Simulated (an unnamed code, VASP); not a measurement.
**Two plane-wave programs on BaZrO3**

```
CELL_PARAMETERS angstrom
4.21910 0.00000 0.00000
0.00000 4.21910 0.00000
0.00000 0.00000 4.21910
ATOMIC_POSITIONS crystal
Ba 0.00000 0.00000 0.00000
Zr 0.50000 0.50000 0.50000
O 0.50000 0.50000 0.00000
O 0.50000 0.00000 0.50000
O 0.00000 0.50000 0.50000
```

Alike in both runs: task single point; functional PBEsol; k mesh 6 × 6 × 6; occupations fermi-dirac, width 0.05 eV; no spin polarisation.

|  | VASP | unnamed code |
| --- | --- | --- |
| version | VASP 6.6.1 | unnamed code |
| potentials or method | VASP PAW PBE potentials, release 64 (Ba_sv, Zr_sv, O_h) | unnamed-code PAW |
| plane-wave cutoff (eV) | 1340 | 420 |
| valence electrons in the cell | 40 | 40 |

The unnamed code gave:

```
gap on the k mesh at the Fermi level (eV) : 3.11
least direct gap on the mesh (eV)         : 3.33
pressure (GPa)                            : -4.2
```

Problem. Estimate VASP's values.

Solution. gap on the k mesh at the Fermi level (eV): 3.07; least direct gap on the mesh (eV): 3.31; pressure (GPa): -3.3.

VASP's potentials were made for PBE, not for PBEsol. With one functional, cell and mesh, what is left measures potentials, basis and numerics.

Neither program's run includes spin-orbit coupling.

How long it took:

|  | VASP | unnamed code |
| --- | --- | --- |
| wall time | not given | 5.1 s |
| run on | 1 core | 1 thread |
| processor | Intel Xeon Platinum 8259CL (Skylake/Cascade Lake) | Intel Xeon at 2.3 GHz |
| launch command | `mpirun -np 1 vasp_std > vasp.out` | `dft run input.yaml --threads 1 --pin off --max-ram 3584MiB --backend cpu --events-out ev --progress --plain --runs-dir out` |

Each run was timed once on a host shared with other jobs, which can slow it. A run may also have computed things that aren't shown. The unnamed code was a development build.
